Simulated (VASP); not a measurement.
# CsCl (Fm-3m) in VASP: single point with r2SCAN

Aim: the single point of CsCl with r2SCAN.

Program: VASP 6.6.1. These are calculated values, not measurements. Logs are shortened: lines on timing, memory, paths and dates and some standing lists are left out, and cuts for length are marked.

## (1) The cell of the first run

Symmetry: Fm-3m, No. 225, cubic system. The conventional cell has a = 7.114 Å, b = 7.114 Å, c = 7.114 Å, α = 90.00°, β = 90.00°, γ = 90.00°. Cs (site symmetry m-3m) has 6 Cl at 3.56 Å within 4.7 Å. Within 4.7 Å of Cl (site symmetry m-3m) lie 6 Cs at 3.56 Å.

## (2) Single point, r2SCAN

The input, POSCAR:

```
CsCl
1.0
    0.0000000000      3.5568240000      3.5568240000
    3.5568240000      0.0000000000      3.5568240000
    3.5568240000      3.5568240000      0.0000000000
Cs Cl
1 1
Direct
    0.0000000000      0.0000000000      0.0000000000
    0.5000000000      0.5000000000      0.5000000000
```

The input, INCAR.step1:

```
PREC = Accurate ; ENCUT = 550
ISMEAR = -1 ; SIGMA = 0.1
LREAL = F ; LASPH = T
NELM = 120 ; NBANDS = 15
GGA = PE ; ALGO = Normal
EDIFF = 1E-5 ; LWAVE = T
LCHARG = F ; GGA_COMPAT = F
```

The input, INCAR.step2:

```
PREC = Accurate ; ENCUT = 550
EDIFF = 1E-6 ; ISMEAR = -1
SIGMA = 0.1 ; LREAL = F
LASPH = T ; NELM = 120
ALGO = Normal ; ISIF = 2
LWAVE = F ; LCHARG = F
METAGGA = R2SCAN ; LMIXTAU = T
NBANDS = 15 ; ISTART = 1
GGA_COMPAT = F
```

The input, KPOINTS:

```
Automatic mesh
0
Gamma
  6 6 6
```

Potentials or basis: VASP PAW PBE potentials, release 64 (Cs_sv, Cl).

On the command line:

```bash
> cat potpaw_PBE.64/Cs_sv/POTCAR potpaw_PBE.64/Cl/POTCAR > POTCAR
> cp INCAR.step1 INCAR
> mpirun -np 1 vasp_std > vasp.out
> cp INCAR.step2 INCAR
> mpirun -np 1 vasp_std > vasp.out
```

OUTCAR:

```text
PREC = Accurate
   ENCUT = 550
   EDIFF = 1E-6
   ISMEAR = -1
   LREAL = F
   LASPH = T
   NELM = 120
   ISIF = 2
   METAGGA = R2SCAN
   ISTART = 1

 ion  position               nearest neighbor table
   1  0.000  0.000  0.000-
   2  0.500  0.500  0.500-

  LATTYP: Found a face centered cubic cell.
 ALAT       =     7.1136480000

  Lattice vectors:

 A1 = (   0.0000000000,   3.5568240000,   3.5568240000)
 A2 = (   3.5568240000,   0.0000000000,   3.5568240000)
 A3 = (   3.5568240000,   3.5568240000,   0.0000000000)

Analysis of symmetry for initial positions (statically):
=====================================================================
 Subroutine PRICEL returns:
 Original cell was already a primitive cell.

 Routine SETGRP: Setting up the symmetry group for a
 face centered cubic supercell.

 Subroutine GETGRP returns: Found 48 space group operations
 (whereof 48 operations were pure point group operations)
 out of a pool of 48 trial point group operations.

The static configuration has the point symmetry O_h .

Analysis of symmetry for dynamics (positions and initial velocities):
=====================================================================
 Subroutine PRICEL returns:
 Original cell was already a primitive cell.

 Routine SETGRP: Setting up the symmetry group for a
 face centered cubic supercell.

 Subroutine GETGRP returns: Found 48 space group operations
 (whereof 48 operations were pure point group operations)
 out of a pool of 48 trial point group operations.

The dynamic configuration has the point symmetry O_h .

 Subroutine INISYM returns: Found 48 space group operations
 (whereof 48 operations are pure point group operations),
 and found     1 'primitive' translations

----------------------------------------------------------------------------------------

                                     Primitive cell

  volume of cell :      89.9947

  direct lattice vectors                    reciprocal lattice vectors
     0.000000000  3.556824000  3.556824000    -0.140574850  0.140574850  0.140574850
     3.556824000  0.000000000  3.556824000     0.140574850 -0.140574850  0.140574850
     3.556824000  3.556824000  0.000000000     0.140574850  0.140574850 -0.140574850

  length of vectors
     5.030108740  5.030108740  5.030108740     0.243482782  0.243482782  0.243482782

  position of ions in fractional coordinates (direct lattice)
     0.000000000  0.000000000  0.000000000
     0.500000000  0.500000000  0.500000000

  ion indices of the primitive-cell ions
   primitive index   ion index
                 1           1
                 2           2

----------------------------------------------------------------------------------------

 KPOINTS: Automatic mesh

Automatic generation of k-mesh.
 Grid dimensions read from file:
 generate k-points for:    6    6    6

 Generating k-lattice:

  Cartesian coordinates                     Fractional coordinates (reciprocal lattice)
    -0.023429142  0.023429142  0.023429142     0.166666667  0.000000000  0.000000000
     0.023429142 -0.023429142  0.023429142     0.000000000  0.166666667  0.000000000
     0.023429142  0.023429142 -0.023429142     0.000000000  0.000000000  0.166666667

  Length of vectors
     0.040580464  0.040580464  0.040580464

  Shift w.r.t. Gamma in fractional coordinates (k-lattice)
     0.000000000  0.000000000  0.000000000

 Subroutine IBZKPT returns following result:
 ===========================================

 Found     16 irreducible k-points:

 Following reciprocal coordinates:
            Coordinates               Weight
  0.000000  0.000000  0.000000      1.000000
  0.166667  0.000000  0.000000      8.000000
  0.333333  0.000000  0.000000      8.000000
  0.500000  0.000000  0.000000      4.000000
  0.166667  0.166667  0.000000      6.000000
  0.333333  0.166667  0.000000     24.000000
[... 8 lines left out ...]
 -0.333333  0.333333  0.166667     24.000000
 -0.333333  0.500000  0.166667     12.000000
   k-points           NKPTS =     16   k-points in BZ     NKDIM =     16   number of bands    NBANDS=     15
   number of dos      NEDOS =    301   number of ions     NIONS =      2
   total plane-waves  NPLWV =  64000
   dimension x,y,z NGX =    40 NGY =   40 NGZ =   40
   dimension x,y,z NGXF=    80 NGYF=   80 NGZF=   80
   ions per type =               1   1
   NGX,Y,Z   is equivalent  to a cutoff of  13.22, 13.22, 13.22 a.u.
   NGXF,Y,Z  is equivalent  to a cutoff of  26.44, 26.44, 26.44 a.u.
 SYSTEM =  unknown system
   PREC   = accura    normal or accurate (medium, high low for compatibility)
   ISTART =      1    job   : 0-new  1-cont  2-samecut
   ICHARG =      0    charge: 1-file 2-atom 10-const
   ISPIN  =      1    spin polarized calculation?
   LNONCOLLINEAR =      F non collinear calculations
   LSORBIT =      F    spin-orbit coupling
   LASPH  =      T    aspherical Exc in radial PAW
   ENCUT  =  550.0 eV  40.42 Ry    6.36 a.u.   9.62  9.62  9.62*2*pi/ulx,y,z
   NELM   =    120;   NELMIN=  2; NELMDL=  0     # of ELM steps
   EDIFF  = 0.1E-05   stopping-criterion for ELM
   LREAL  =      F    real-space projection
   EDIFFG = 0.1E-04   stopping-criterion for IOM
   NSW    =      0    number of steps for IOM
   IBRION =     -1    ionic relax: 0-MD 1-quasi-New 2-CG
   NFREE  =      0    steps in history (QN), initial steepest desc. (CG)
   ISIF   =      2    stress and relaxation
   ISYM   =      2    0-nonsym 1-usesym 2-fastsym
   POTIM  = 0.5000    time-step for ionic-motion
   TEBEG  =    0.0;   TEEND  =   0.0 temperature during run
   PSTRESS=    0.0 pullay stress
   NELECT =      16.0000    total number of electrons
   NUPDOWN=      -1.0000    fix difference up-down
   EMIN   =  10.00;   EMAX   =-10.00  energy-range for DOS
   EFERMI =   0.00;   METHOD = LEGACY
   ISMEAR =    -1;   SIGMA  =   0.10  broadening in eV -4-tet -1-fermi 0-gaus
   EFERMI_NEDOS =   21; number of points for ismear=-14 and -15
   IALGO  =     38    algorithm
   IMIX   =      4    mixing-type and parameters
     AMIX     =   0.40;   BMIX     =  1.00
     AMIX_MAG =   1.60;   BMIX_MAG =  1.00
  volume/ion in A,a.u.               =      45.00       303.66
  Fermi-wavevector in a.u.,A,eV,Ry     =   0.920540  1.739568 11.529482  0.847393
  Thomas-Fermi vector in A             =   2.045856
   LORBIT       =      0    0 simple, 1 ext, 2 COOP (PROOUT), +10 PAW based schemes
   METAGGA = R2SCAN    functional components
   LHFCALC =     F    Hartree Fock is set to
   AEXX    =    0.0000 exact exchange contribution
   IVDW    =     0    specifies the selected vdW correction
   LEPSILON=     F    determine dielectric tensor
   LRPA    =     F    only Hartree local field effects (RPA)
 non-spin polarized calculation
  energy-cutoff  :      550.00
  volume of cell :       89.99
 maximum number of plane-waves:      2685
 NGX is ok and might be reduce to    40
   NGX = 19   NGY = 19   NGZ = 19

 number of electron      15.9999998 magnetization

 Free energy of the ion-electron system (eV)
  ---------------------------------------------------
  ext. energy  EPLUGINS =         0.00000000
  ---------------------------------------------------
  free energy    TOTEN  =       -35.51194356 eV

  energy without entropy =      -35.51194356  energy(sigma->0) =      -35.51194356

 E-fermi :   0.3106     XC(G=0):  -7.4115

 val. band max:       -2.1267801354   @ k =   0.5000   0.5000   0.0000
 cond. band min:       3.2219034514   @ k =   0.0000   0.0000   0.0000
 fundamental gap:      5.3486835868
 Fermi energy:         0.3105835483

 k-point     1 :       0.0000    0.0000    0.0000
  band No.  band energies     occupation
      1     -21.6514      2.00000
      2     -14.5177      2.00000
      3      -8.0013      2.00000
      4      -8.0013      2.00000
      5      -8.0013      2.00000
      6      -2.1326      2.00000
      7      -2.1326      2.00000
      8      -2.1326      2.00000
      9       3.2219      0.00000
     10       5.4302      0.00000
     11       5.4302      0.00000
     12       5.4302      0.00000
     13       6.4819      0.00000
     14       6.4819      0.00000
     15       8.8414      0.00000

 k-point     2 :       0.1667    0.0000    0.0000
  band No.  band energies     occupation
      1     -21.6443      2.00000
      2     -14.5296      2.00000
      3      -8.0267      2.00000
      4      -8.0041      2.00000
      5      -8.0041      2.00000
      6      -2.2928      2.00000
      7      -2.2111      2.00000
      8      -2.2111      2.00000
      9       3.7585      0.00000
     10       5.2660      0.00000
     11       5.7276      0.00000
     12       5.7276      0.00000
     13       6.8476      0.00000
     14       6.8476      0.00000
     15       9.7821      0.00000

 k-point     3 :       0.3333    0.0000    0.0000
  band No.  band energies     occupation
      1     -21.6299      2.00000
      2     -14.5535      2.00000
      3      -8.0775      2.00000
      4      -8.0096      2.00000
      5      -8.0096      2.00000
      6      -2.5680      2.00000
      7      -2.3604      2.00000
      8      -2.3604      2.00000
      9       4.8611      0.00000
     10       5.3670      0.00000
     11       6.5037      0.00000
     12       6.5037      0.00000
     13       7.7966      0.00000
     14       7.7966      0.00000
     15      10.2862      0.00000

 k-point     4 :       0.5000    0.0000    0.0000
  band No.  band energies     occupation
      1     -21.6227      2.00000
      2     -14.5655      2.00000
      3      -8.1028      2.00000
      4      -8.0122      2.00000
      5      -8.0122      2.00000
      6      -2.6894      2.00000
      7      -2.4317      2.00000
      8      -2.4317      2.00000
      9       5.1745      0.00000
     10       5.9492      0.00000
     11       7.0778      0.00000
     12       7.0778      0.00000
     13       8.9561      0.00000
     14       8.9561      0.00000
     15       9.3328      0.00000
[... 163 lines left out ...]
 k-point    14 :       0.5000    0.3333    0.1667
  band No.  band energies     occupation
      1     -21.6216      2.00000
      2     -14.5432      2.00000
      3      -8.1568      2.00000
      4      -8.1556      2.00000
      5      -8.0373      2.00000
      6      -2.4710      2.00000
      7      -2.3462      2.00000
      8      -2.1591      2.00000
      9       4.6735      0.00000
     10       5.3459      0.00000
     11       6.7847      0.00000
     12       7.3718      0.00000
     13       7.9476      0.00000
     14       8.5715      0.00000
     15       8.9709      0.00000

 k-point    15 :      -0.3333    0.3333    0.1667
  band No.  band energies     occupation
      1     -21.6171      2.00000
      2     -14.5435      2.00000
      3      -8.2082      2.00000
      4      -8.1923      2.00000
      5      -8.0280      2.00000
      6      -2.4943      2.00000
      7      -2.2540      2.00000
      8      -2.2282      2.00000
      9       5.1763      0.00000
     10       5.2946      0.00000
     11       6.7069      0.00000
     12       7.7071      0.00000
     13       8.1847      0.00000
     14       8.5339      0.00000
     15       9.3782      0.00000

 k-point    16 :      -0.3333    0.5000    0.1667
  band No.  band energies     occupation
      1     -21.6154      2.00000
      2     -14.5324      2.00000
      3      -8.3014      2.00000
      4      -8.1952      2.00000
      5      -8.0559      2.00000
      6      -2.3831      2.00000
      7      -2.1631      2.00000
      8      -2.1492      2.00000
      9       4.4471      0.00000
     10       5.9820      0.00000
     11       6.3312      0.00000
     12       7.9203      0.00000
     13       8.1054      0.00000
     14       8.5740      0.00000
     15       9.4574      0.00000

------------------------ aborting loop because EDIFF is reached ----------------------------------------

  FORCE on cell =-STRESS in cart. coord.  units (eV):
  Direction    XX          YY          ZZ          XY          YZ          ZX
  --------------------------------------------------------------------------------------
  -------------------------------------------------------------------------------------
  Total       -0.3158283     -0.3158283     -0.3158283      0.0000000      0.0000000      0.0000000
  in kB       -5.6226939     -5.6226939     -5.6226939      0.0000000      0.0000000      0.0000000
  external PRESSURE =      -5.6226939 kB  Pullay stress =       0.0000000 kB

 VOLUME and BASIS-vectors are now :
 -----------------------------------------------------------------------------
  energy-cutoff  :      550.00
  volume of cell :       89.99
      direct lattice vectors                 reciprocal lattice vectors
     0.000000000  3.556824000  3.556824000    -0.140574850  0.140574850  0.140574850
     3.556824000  0.000000000  3.556824000     0.140574850 -0.140574850  0.140574850
     3.556824000  3.556824000  0.000000000     0.140574850  0.140574850 -0.140574850

 POSITION                                       TOTAL-FORCE (eV/Angst)
 -----------------------------------------------------------------------------------
      0.00000      0.00000      0.00000         0.000000     -0.000000     -0.000000
      3.55682      3.55682      3.55682        -0.000000      0.000000      0.000000
 -----------------------------------------------------------------------------------
    total drift:                                0.000000     -0.000000      0.000000

  FREE ENERGIE OF THE ION-ELECTRON SYSTEM (eV)
  ---------------------------------------------------
  free  energy   TOTEN  =       -35.5119435565 eV

  energy  without entropy=      -35.5119435564  energy(sigma->0) =      -35.51194356
```

It took 2.3 min on 1 thread of AMD EPYC 7R43 (Zen 3), shared host; peak memory 0.23 GiB.

Results:

- Free energy: -35.5119 eV
- Pressure: -0.6 GPa
- Band gap on the k mesh: 5.35 eV (least direct gap 5.35 eV)

Levels at points of the mesh, in eV from the valence-band top:
```csv
k point,band 4,band 5,band 6,band 7,band 8,band 9,band 10,band 11,band 12,band 13
"(0.00, 0.00, 0.00)",-5.87,-5.87,-0.01,-0.01,-0.01,5.35,7.56,7.56,7.56,8.61
"(0.50, 0.00, 0.00)",-5.89,-5.89,-0.56,-0.30,-0.30,7.30,8.08,9.20,9.20,11.08
"(0.50, 0.50, 0.00)",-6.01,-6.01,-0.03,0.00,0.00,5.95,7.93,9.39,9.62,10.46
```

Caveat: the PAW data sets were made with another functional, which shifts forces and pressure a little; spin-orbit coupling is left out, which moves the levels of the heavy elements. r2SCAN opens gaps a little over a GGA but as a rule still falls short of measured ones.
